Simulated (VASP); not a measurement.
# Ge2Bi2S (Immm) in VASP: single point with PBE

Aim: the single point of Ge2Bi2S with PBE.

Everything below comes from runs of VASP 6.6.1. Logs are shortened: lines on timing, memory, paths and dates and some standing lists are left out, and cuts for length are marked.

**1. The cell of the first run**

Symmetry: Immm, No. 71, orthorhombic system. Conventional cell: a = 4.069 Å, b = 6.437 Å, c = 9.365 Å, α = 90.00°, β = 90.00°, γ = 90.00°. Ge (site symmetry m2m) has 1 Ge at 2.64 Å and 2 S at 2.78 Å and 6 Bi at 3.11 to 3.28 Å within 3.5 Å. Bi (site symmetry mm2) has 6 Ge at 3.11 to 3.28 Å and 4 S at 3.20 to 3.91 Å and 6 Bi at 3.82 to 4.07 Å within 4.1 Å. S (site symmetry mmm) has 4 Ge at 2.78 Å and 4 Bi at 3.20 Å within 3.7 Å.

The cell was generated, and may not be a known phase.

**2. Single point, PBE**

INCAR

```
PREC = Accurate
ENCUT = 500
EDIFF = 1E-6
ISMEAR = 0
SIGMA = 0.15
LREAL = F
LASPH = T
NELM = 120
ALGO = Normal
ISIF = 2
LWAVE = F
LCHARG = F
GGA = PE
NBANDS = 40
GGA_COMPAT = F
```

KPOINTS

```
regular mesh
0
Gamma
  3 3 3
```

POSCAR

```
Ge2Bi2S
1.0
   -2.0346176419      3.2184320120      4.6826788919
    2.0346176419     -3.2184320120      4.6826788919
    2.0346176419      3.2184320120     -4.6826788919
Ge Bi S
2 2 1
Direct
    0.7047838483      0.5000000000      0.2047838483
    0.2952161517      0.5000000000      0.7952161517
    0.2635168056      0.7635168056      0.5000000000
    0.7364831944      0.2364831944      0.5000000000
    0.0000000000      0.0000000000      0.0000000000
```

Potentials or basis: VASP PAW PBE potentials, release 64 (Ge_d, Bi_d, S).

Run with:

```sh
cat potpaw_PBE.64/Ge_d/POTCAR potpaw_PBE.64/Bi_d/POTCAR potpaw_PBE.64/S/POTCAR > POTCAR
mpirun -np 1 vasp_std > vasp.out
```

OUTCAR:

```text
PREC = Accurate
   ENCUT = 500
   EDIFF = 1E-6
   ISMEAR = 0
   LREAL = F
   LASPH = T
   NELM = 120
   ISIF = 2
   GGA = PE

 ion  position               nearest neighbor table
   1  0.705  0.500  0.205-   2 2.64   5 2.78   5 2.78   4 3.11   3 3.11   3 3.28   3 3.28   4 3.28
                             4 3.28
   2  0.295  0.500  0.795-   1 2.64   5 2.78   5 2.78   4 3.11   3 3.11   3 3.28   3 3.28   4 3.28
                             4 3.28
   3  0.264  0.764  0.500-   1 3.11   2 3.11   5 3.20   5 3.20   1 3.28   2 3.28   2 3.28   1 3.28
                             4 3.82   4 3.82   4 3.82   4 3.82
   4  0.736  0.236  0.500-   1 3.11   2 3.11   5 3.20   5 3.20   2 3.28   1 3.28   2 3.28   1 3.28
                             3 3.82   3 3.82   3 3.82   3 3.82
   5  0.000  0.000  0.000-   1 2.78   2 2.78   2 2.78   1 2.78   3 3.20   3 3.20   4 3.20   4 3.20

  LATTYP: Found a body centered orthorhombic cell.
 ALAT       =     4.0692352838
 B/A-ratio  =     1.5818362850
 C/A-ratio  =     2.3015031402

  Lattice vectors:

 A1 = (  -2.0346176419,   3.2184320120,   4.6826788919)
 A2 = (   2.0346176419,  -3.2184320120,   4.6826788919)
 A3 = (   2.0346176419,   3.2184320120,  -4.6826788919)

Analysis of symmetry for initial positions (statically):
=====================================================================
 Subroutine PRICEL returns:
 Original cell was already a primitive cell.

 Routine SETGRP: Setting up the symmetry group for a
 body centered orthorhombic supercell.

 Subroutine GETGRP returns: Found  8 space group operations
 (whereof  8 operations were pure point group operations)
 out of a pool of  8 trial point group operations.

The static configuration has the point symmetry D_2h.

Analysis of symmetry for dynamics (positions and initial velocities):
=====================================================================
 Subroutine PRICEL returns:
 Original cell was already a primitive cell.

 Routine SETGRP: Setting up the symmetry group for a
 body centered orthorhombic supercell.

 Subroutine GETGRP returns: Found  8 space group operations
 (whereof  8 operations were pure point group operations)
 out of a pool of  8 trial point group operations.

The dynamic configuration has the point symmetry D_2h.

 Subroutine INISYM returns: Found  8 space group operations
 (whereof  8 operations are pure point group operations),
 and found     1 'primitive' translations

----------------------------------------------------------------------------------------

                                     Primitive cell

  volume of cell :     122.6539

  direct lattice vectors                    reciprocal lattice vectors
    -2.034617642  3.218432012  4.682678892     0.000000000  0.155355154  0.106776487
     2.034617642 -3.218432012  4.682678892     0.245746419  0.000000000  0.106776487
     2.034617642  3.218432012 -4.682678892     0.245746419  0.155355154  0.000000000

  length of vectors
     6.035350460  6.035350460  6.035350460     0.188511119  0.267941263  0.290734460

  position of ions in fractional coordinates (direct lattice)
     0.704783848  0.500000000  0.204783848
     0.295216152  0.500000000  0.795216152
     0.263516806  0.763516806  0.500000000
     0.736483194  0.236483194  0.500000000
     0.000000000  0.000000000  0.000000000

  ion indices of the primitive-cell ions
   primitive index   ion index
                 1           1
                 2           2
                 3           3
                 4           4
                 5           5

----------------------------------------------------------------------------------------

 KPOINTS: regular mesh

Automatic generation of k-mesh.
 Grid dimensions read from file:
 generate k-points for:    3    3    3

 Generating k-lattice:

  Cartesian coordinates                     Fractional coordinates (reciprocal lattice)
     0.000000000  0.051785051  0.035592162     0.333333333  0.000000000  0.000000000
     0.081915473  0.000000000  0.035592162     0.000000000  0.333333333 -0.000000000
     0.081915473  0.051785051  0.000000000     0.000000000 -0.000000000  0.333333333

  Length of vectors
     0.062837040  0.089313754  0.096911487

  Shift w.r.t. Gamma in fractional coordinates (k-lattice)
     0.000000000  0.000000000  0.000000000

 Subroutine IBZKPT returns following result:
 ===========================================

 Found      8 irreducible k-points:

 Following reciprocal coordinates:
            Coordinates               Weight
  0.000000  0.000000  0.000000      1.000000
  0.333333 -0.000000  0.000000      4.000000
 -0.000000  0.333333  0.000000      4.000000
  0.333333  0.333333  0.000000      8.000000
 -0.333333  0.333333 -0.000000      4.000000
 -0.333333  0.333333  0.333333      2.000000
  0.333333 -0.333333  0.333333      2.000000
 -0.333333 -0.333333  0.333333      2.000000
   k-points           NKPTS =      8   k-points in BZ     NKDIM =      8   number of bands    NBANDS=     40
   number of dos      NEDOS =    301   number of ions     NIONS =      5
   total plane-waves  NPLWV = 110592
   dimension x,y,z NGX =    48 NGY =   48 NGZ =   48
   dimension x,y,z NGXF=    96 NGYF=   96 NGZF=   96
   ions per type =               2   2   1
   NGX,Y,Z   is equivalent  to a cutoff of  13.22, 13.22, 13.22 a.u.
   NGXF,Y,Z  is equivalent  to a cutoff of  26.44, 26.44, 26.44 a.u.
 SYSTEM =  unknown system
   PREC   = accura    normal or accurate (medium, high low for compatibility)
   ISTART =      0    job   : 0-new  1-cont  2-samecut
   ICHARG =      2    charge: 1-file 2-atom 10-const
   ISPIN  =      1    spin polarized calculation?
   LNONCOLLINEAR =      F non collinear calculations
   LSORBIT =      F    spin-orbit coupling
   LASPH  =      T    aspherical Exc in radial PAW
   ENCUT  =  500.0 eV  36.75 Ry    6.06 a.u.  11.00 11.00 11.00*2*pi/ulx,y,z
   NELM   =    120;   NELMIN=  2; NELMDL= -5     # of ELM steps
   EDIFF  = 0.1E-05   stopping-criterion for ELM
   LREAL  =      F    real-space projection
   EDIFFG = 0.1E-04   stopping-criterion for IOM
   NSW    =      0    number of steps for IOM
   IBRION =     -1    ionic relax: 0-MD 1-quasi-New 2-CG
   NFREE  =      0    steps in history (QN), initial steepest desc. (CG)
   ISIF   =      2    stress and relaxation
   ISYM   =      2    0-nonsym 1-usesym 2-fastsym
   POTIM  = 0.5000    time-step for ionic-motion
   TEBEG  =    0.0;   TEEND  =   0.0 temperature during run
   PSTRESS=    0.0 pullay stress
   NELECT =      64.0000    total number of electrons
   NUPDOWN=      -1.0000    fix difference up-down
   EMIN   =  10.00;   EMAX   =-10.00  energy-range for DOS
   EFERMI =   0.00;   METHOD = LEGACY
   ISMEAR =     0;   SIGMA  =   0.15  broadening in eV -4-tet -1-fermi 0-gaus
   EFERMI_NEDOS =   21; number of points for ismear=-14 and -15
   IALGO  =     38    algorithm
   IMIX   =      4    mixing-type and parameters
     AMIX     =   0.40;   BMIX     =  1.00
     AMIX_MAG =   1.60;   BMIX_MAG =  1.00
  volume/ion in A,a.u.               =      24.53       165.54
  Fermi-wavevector in a.u.,A,eV,Ry     =   1.317976  2.490614 23.634162  1.737062
  Thomas-Fermi vector in A             =   2.447979
   LORBIT       =      0    0 simple, 1 ext, 2 COOP (PROOUT), +10 PAW based schemes
   GGA     = PE    functional components
   LHFCALC =     F    Hartree Fock is set to
   AEXX    =    0.0000 exact exchange contribution
   IVDW    =     0    specifies the selected vdW correction
   LEPSILON=     F    determine dielectric tensor
   LRPA    =     F    only Hartree local field effects (RPA)
 non-spin polarized calculation
 Gauss-broadening in eV      SIGMA  =   0.15
  energy-cutoff  :      500.00
  volume of cell :      122.65
 maximum number of plane-waves:      3139
 NGX is ok and might be reduce to    48

 number of electron      64.0000010 magnetization

 Free energy of the ion-electron system (eV)
  ---------------------------------------------------
  ext. energy  EPLUGINS =         0.00000000
  ---------------------------------------------------
  free energy    TOTEN  =       -19.43761665 eV

  energy without entropy =      -19.40850276  energy(sigma->0) =      -19.42305970

 E-fermi :   6.7251     XC(G=0): -10.4160

 val. band max:        6.6605265419   @ k =  -0.3333  -0.3333   0.3333
 cond. band min:       6.8679213415   @ k =  -0.3333   0.3333  -0.0000
 fundamental gap:      0.2073947996
 Fermi energy:         6.7250573173

 k-point     1 :       0.0000    0.0000    0.0000
  band No.  band energies     occupation
      1     -17.9689      2.00000
      2     -17.9202      2.00000
      3     -17.9182      2.00000
      4     -17.8940      2.00000
      5     -17.8939      2.00000
      6     -17.8884      2.00000
[... 32 lines left out ...]
     39      11.7741      0.00000
     40      12.1578      0.00000

 k-point     2 :       0.3333   -0.0000    0.0000
  band No.  band energies     occupation
      1     -17.9650      2.00000
      2     -17.9189      2.00000
      3     -17.9171      2.00000
      4     -17.8943      2.00000
      5     -17.8941      2.00000
      6     -17.8887      2.00000
[... 32 lines left out ...]
     39      10.7597      0.00000
     40      11.7950      0.00000

 k-point     3 :      -0.0000    0.3333    0.0000
  band No.  band energies     occupation
      1     -17.9680      2.00000
      2     -17.9228      2.00000
      3     -17.9182      2.00000
      4     -17.8950      2.00000
      5     -17.8912      2.00000
      6     -17.8888      2.00000
[... 165 lines left out ...]
  band No.  band energies     occupation
      1     -17.9649      2.00000
      2     -17.9193      2.00000
      3     -17.9169      2.00000
      4     -17.8948      2.00000
      5     -17.8943      2.00000
      6     -17.8890      2.00000
[... 32 lines left out ...]
     39      10.3122      0.00000
     40      10.8359      0.00000

 k-point     8 :      -0.3333   -0.3333    0.3333
  band No.  band energies     occupation
      1     -17.9688      2.00000
      2     -17.9210      2.00000
      3     -17.9178      2.00000
      4     -17.8950      2.00000
      5     -17.8944      2.00000
      6     -17.8889      2.00000
[... 32 lines left out ...]
     39      10.1514      0.00000
     40      11.7513      0.00000

------------------------ aborting loop because EDIFF is reached ----------------------------------------

  FORCE on cell =-STRESS in cart. coord.  units (eV):
  Direction    XX          YY          ZZ          XY          YZ          ZX
  --------------------------------------------------------------------------------------
  -------------------------------------------------------------------------------------
  Total       -0.3315849      0.0614383     -0.1634793     -0.0000000      0.0000000      0.0000000
  in kB       -4.3313549      0.8025433     -2.1354620     -0.0000000      0.0000000      0.0000000
  external PRESSURE =      -1.8880912 kB  Pullay stress =       0.0000000 kB

 VOLUME and BASIS-vectors are now :
 -----------------------------------------------------------------------------
  energy-cutoff  :      500.00
  volume of cell :      122.65
      direct lattice vectors                 reciprocal lattice vectors
    -2.034617642  3.218432012  4.682678892     0.000000000  0.155355154  0.106776487
     2.034617642 -3.218432012  4.682678892     0.245746419  0.000000000  0.106776487
     2.034617642  3.218432012 -4.682678892     0.245746419  0.155355154  0.000000000

 POSITION                                       TOTAL-FORCE (eV/Angst)
 -----------------------------------------------------------------------------------
      0.00000      1.31817      4.68268         0.000000      0.024727      0.000000
      2.03462      1.90027     -0.00000         0.000000     -0.024727      0.000000
      2.03462      0.00000      2.46793        -0.000000     -0.000000     -0.006239
      0.00000      3.21843      2.21475         0.000000     -0.000000      0.006239
      0.00000      0.00000      0.00000         0.000000     -0.000000     -0.000000
 -----------------------------------------------------------------------------------
    total drift:                               -0.000000      0.000000      0.000000

  FREE ENERGIE OF THE ION-ELECTRON SYSTEM (eV)
  ---------------------------------------------------
  free  energy   TOTEN  =       -19.4376166493 eV

  energy  without entropy=      -19.4085027567  energy(sigma->0) =      -19.42305970
```

It took 56 s on 1 thread of Intel Xeon 8481C, shared host; peak memory 0.33 GiB.

Results:

```yaml
Free_energy: -19.4376 eV
Pressure: -0.2 GPa
Largest_force: 0.025 eV/Å
Band_gap_on_the_k_mesh: zero (bands 32 and 33 overlap by 0.71 eV)
```

Forces in eV/Å, atoms in the order of the input:
```
Ge   0.000  0.025  0.000
Ge   0.000 -0.025  0.000
Bi   0.000  0.000 -0.006
Bi   0.000  0.000  0.006
S    0.000  0.000  0.000
```

Stress tensor (GPa, compression positive):
```
-0.43  0.00  0.00
 0.00  0.08  0.00
 0.00  0.00 -0.21
```

Levels at points of the mesh, in eV from the Fermi level:
| k point | band 28 | band 29 | band 30 | band 31 | band 32 | band 33 | band 34 | band 35 | band 36 | band 37 |
| --- | --- | --- | --- | --- | --- | --- | --- | --- | --- | --- |
| (0.00, 0.00, 0.00) | -3.39 | -2.78 | -1.03 | -0.80 | -0.13 | 0.25 | 1.56 | 1.72 | 2.25 | 4.57 |

Caveat: the k points lie up to 0.56 Å⁻¹ apart, too coarse for converged energies and pressures of a metal; spin-orbit coupling is left out, which moves the levels of the heavy elements.

The gap in the log of VASP goes by the Fermi energy; the results here count the filled bands.